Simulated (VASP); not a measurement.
# Ge (Pm-3m) in VASP: a series of runs, part 2 of 2

VASP 6.6.1.

## (3) Single point, PBE (volume scaled by 0.98)

File INCAR:

```
SYSTEM = Ge
PREC = Accurate
ENCUT = 520
EDIFF = 1E-6
ISMEAR = -1
SIGMA = 0.05
LREAL = .False.
LASPH = .True.
NELM = 100
ALGO = Normal
ISIF = 2
LWAVE = .False.
LCHARG = .False.
GGA = PE
NBANDS = 13
```

File KPOINTS:

```
regular mesh
0
Gamma
  13 13 13
  0 0 0
```

File POSCAR:

```
Ge
1.0
    2.6938715445      0.0000000000      0.0000000000
    0.0000000000      2.6938715445      0.0000000000
    0.0000000000      0.0000000000      2.6938715445
Ge
1
Direct
    0.0000000000      0.0000000000      0.0000000000
```

Potentials or basis: VASP PAW PBE potentials, release 64 (Ge_d).

Started as:

```console
cat potpaw_PBE.64/Ge_d/POTCAR > POTCAR
mpirun -np 1 vasp_std > vasp.out
```

OUTCAR:

```text
SYSTEM = Ge
   PREC = Accurate
   ENCUT = 520
   EDIFF = 1E-6
   ISMEAR = -1
   LREAL = .False.
   LASPH = .True.
   NELM = 100
   ISIF = 2
   GGA = PE

 ion  position               nearest neighbor table
   1  0.000  0.000  0.000-

  LATTYP: Found a simple cubic cell.
 ALAT       =     2.6938715445

  Lattice vectors:

 A1 = (   2.6938715445,   0.0000000000,   0.0000000000)
 A2 = (   0.0000000000,   2.6938715445,   0.0000000000)
 A3 = (   0.0000000000,   0.0000000000,   2.6938715445)

Analysis of symmetry for initial positions (statically):
=====================================================================
 Subroutine PRICEL returns:
 Original cell was already a primitive cell.

 Routine SETGRP: Setting up the symmetry group for a
 simple cubic supercell.

 Subroutine GETGRP returns: Found 48 space group operations
 (whereof 48 operations were pure point group operations)
 out of a pool of 48 trial point group operations.

The static configuration has the point symmetry O_h .

Analysis of symmetry for dynamics (positions and initial velocities):
=====================================================================
 Subroutine PRICEL returns:
 Original cell was already a primitive cell.

 Routine SETGRP: Setting up the symmetry group for a
 simple cubic supercell.

 Subroutine GETGRP returns: Found 48 space group operations
 (whereof 48 operations were pure point group operations)
 out of a pool of 48 trial point group operations.

The dynamic configuration has the point symmetry O_h .

 Subroutine INISYM returns: Found 48 space group operations
 (whereof 48 operations are pure point group operations),
 and found     1 'primitive' translations

----------------------------------------------------------------------------------------

                                     Primitive cell

  volume of cell :      19.5493

[... 105 lines left out ...]
     AMIX     =   0.40;   BMIX     =  1.00
     AMIX_MAG =   1.60;   BMIX_MAG =  1.00
  volume/ion in A,a.u.               =      19.55       131.93
  Fermi-wavevector in a.u.,A,eV,Ry     =   1.464673  2.767830 29.188123  2.145267
  Thomas-Fermi vector in A             =   2.580621
   LORBIT       =      0    0 simple, 1 ext, 2 COOP (PROOUT), +10 PAW based schemes
   GGA     = PE    functional components
   LHFCALC =     F    Hartree Fock is set to
   AEXX    =    0.0000 exact exchange contribution
   IVDW    =     0    specifies the selected vdW correction
   LEPSILON=     F    determine dielectric tensor
   LRPA    =     F    only Hartree local field effects (RPA)
 non-spin polarized calculation
  energy-cutoff  :      520.00
  volume of cell :       19.55
 maximum number of plane-waves:       538
   NGX = 11   NGY = 11   NGZ = 11

 number of electron      13.9999962 magnetization

 Free energy of the ion-electron system (eV)
  ---------------------------------------------------
  ext. energy  EPLUGINS =         0.00000000
  ---------------------------------------------------
  free energy    TOTEN  =        -4.27817225 eV

  energy without entropy =       -4.27367909  energy(sigma->0) =       -4.27592567

 E-fermi :   6.1802     XC(G=0): -10.9980

 val. band max:        6.1696233019   @ k =   0.2308   0.0000   0.0000
 cond. band min:       6.2680770670   @ k =   0.3077   0.3077   0.0769
 fundamental gap:      0.0984537650
 Fermi energy:         6.1802101185

 k-point     1 :       0.0000    0.0000    0.0000
  band No.  band energies     occupation
      1     -18.5686      2.00000
      2     -18.5686      2.00000
      3     -18.3121      2.00000
      4     -18.3121      2.00000
      5     -18.3121      2.00000
      6      -6.7661      2.00000
      7      12.8003      0.00000
      8      12.8003      0.00000
      9      12.8003      0.00000
     10      16.2029      0.00000
     11      16.2029      0.00000
     12      18.7431      0.00000
     13      34.9553      0.00000
[... 354 lines left out ...]
  band No.  band energies     occupation
      1     -18.4832      2.00000
      2     -18.4344      2.00000
      3     -18.3654      2.00000
      4     -18.3511      2.00000
      5     -18.3128      2.00000
      6      -2.1456      2.00000
      7       3.6696      2.00000
      8       6.5663      0.00089
      9      13.3732      0.00000
     10      16.7979      0.00000
     11      21.6310      0.00000
     12      25.2922      0.00000
     13      25.8365      0.00000

 [... further k-points ...]
[... 5 lines left out ...]
  --------------------------------------------------------------------------------------
  -------------------------------------------------------------------------------------
  Total        0.1646969      0.1646969      0.1646969      0.0000000     -0.0000000     -0.0000000
  in kB       13.4978769     13.4978769     13.4978769      0.0000000     -0.0000000     -0.0000000
  external PRESSURE =      13.4978769 kB  Pullay stress =       0.0000000 kB

 VOLUME and BASIS-vectors are now :
 -----------------------------------------------------------------------------
  energy-cutoff  :      520.00
  volume of cell :       19.55
      direct lattice vectors                 reciprocal lattice vectors
     2.693871544  0.000000000  0.000000000     0.371212949  0.000000000  0.000000000
     0.000000000  2.693871544  0.000000000     0.000000000  0.371212949  0.000000000
     0.000000000  0.000000000  2.693871544     0.000000000  0.000000000  0.371212949

 POSITION                                       TOTAL-FORCE (eV/Angst)
 -----------------------------------------------------------------------------------
      0.00000      0.00000      0.00000         0.000000      0.000000      0.000000
 -----------------------------------------------------------------------------------
    total drift:                               -0.000000      0.000000      0.000000

  FREE ENERGIE OF THE ION-ELECTRON SYSTEM (eV)
  ---------------------------------------------------
  free  energy   TOTEN  =        -4.2781722488 eV

  energy  without entropy=       -4.2736790921  energy(sigma->0) =       -4.27592567
```

OSZICAR:

```text
N       E                     dE             d eps       ncg     rms          rms(c)
DAV:   1     0.590513901979E+02    0.59051E+02   -0.70991E+03  2468   0.291E+03
DAV:   2     0.122122071424E+01   -0.57830E+02   -0.55434E+02  2344   0.405E+02
DAV:   3    -0.420513519055E+01   -0.54264E+01   -0.54071E+01  2484   0.706E+01
DAV:   4    -0.428104567554E+01   -0.75910E-01   -0.75886E-01  2534   0.895E+00
DAV:   5    -0.428179880804E+01   -0.75313E-03   -0.75313E-03  2549   0.101E+00    0.143E+00
DAV:   6    -0.427862447749E+01    0.31743E-02   -0.57357E-03  2739   0.172E+00    0.820E-01
DAV:   7    -0.427816875589E+01    0.45572E-03   -0.44451E-03  2654   0.125E+00    0.776E-02
DAV:   8    -0.427817625129E+01   -0.74954E-05   -0.71533E-04  2614   0.617E-01    0.330E-02
DAV:   9    -0.427817239313E+01    0.38582E-05   -0.29044E-05  2736   0.113E-01    0.665E-03
DAV:  10    -0.427817224875E+01    0.14437E-06   -0.85502E-07  1732   0.102E-02
   1 F= -.42781722E+01 E0= -.42759257E+01  d E =-.449316E-02
```

Run time: 23 s. Hardware: 1 thread of Intel Xeon 6975P-C, shared host; peak memory 0.13 GiB.

Results:

```yaml
Free_energy: -4.2782 eV
Pressure: 1.3 GPa
Band_gap_on_the_k_mesh: zero (band 7 reaches 12.80 eV, above the bottom of band 8 at 3.82 eV)
```

## (4) Single point, PBE (volume scaled by 1.02)

File INCAR:

```
SYSTEM = Ge
ALGO     = Normal         ! electronic algorithm
EDIFF    = 1E-7           ! SCF threshold, eV
ENCUT    = 520            ! plane-wave cutoff, eV
GGA      = PE             ! functional
ISIF     = 2              ! what is computed and relaxed
ISMEAR   = -1             ! smearing method
LASPH    = .True.         ! aspherical terms in the spheres
LCHARG   = .False.        ! write CHGCAR
LREAL    = .False.        ! projectors in reciprocal space
LWAVE    = .False.        ! write WAVECAR
NBANDS   = 13             ! bands
NELM     = 80             ! most SCF steps
PREC     = Accurate       ! precision mode
SIGMA    = 0.05           ! smearing width, eV
```

File KPOINTS:

```
k-points
0
Gamma
  13 13 13
  0 0 0
```

File POSCAR:

```
Ge
1.0
    2.7300352094      0.0000000000      0.0000000000
    0.0000000000      2.7300352094      0.0000000000
    0.0000000000      0.0000000000      2.7300352094
Ge
1
Direct
    0.0000000000      0.0000000000      0.0000000000
```

Started as:

```console
cat potpaw_PBE.64/Ge_d/POTCAR > POTCAR
mpirun -np 1 vasp_std > vasp.out
```

It took 27 s on 1 thread of Intel Xeon 6975P-C, shared host; peak memory 0.13 GiB.

It converged, with:

* Free energy: -4.2787 eV
* Pressure: -1.3 GPa
* Band gap on the k mesh: zero (band 7 reaches 12.17 eV, above the bottom of band 8 at 3.49 eV)

Levels at points of the mesh, in eV from the Fermi level:
```tsv
k point	band 5	band 6	band 7	band 8	band 9	band 10
(0.00, 0.00, 0.00)	-24.48	-12.62	6.41	6.41	6.41	9.88
```

## (5) Overview

```csv
cell,gap on the mesh (eV),pressure (GPa)
"a = 2.675 Å, 1 atom",none,3.1
"a = 2.694 Å, 1 atom",none,1.3
"a = 2.730 Å, 1 atom",none,-1.3
```

Alike in all rows: task single point; level PBE; potentials or basis VASP PAW PBE potentials, release 64 (Ge_d); no spin polarisation; k mesh 13 × 13 × 13; cutoff (eV) 520; smearing fermi-dirac 0.05 eV.

Total energies depend on the potentials used, so only differences within one code and one set of settings carry meaning.
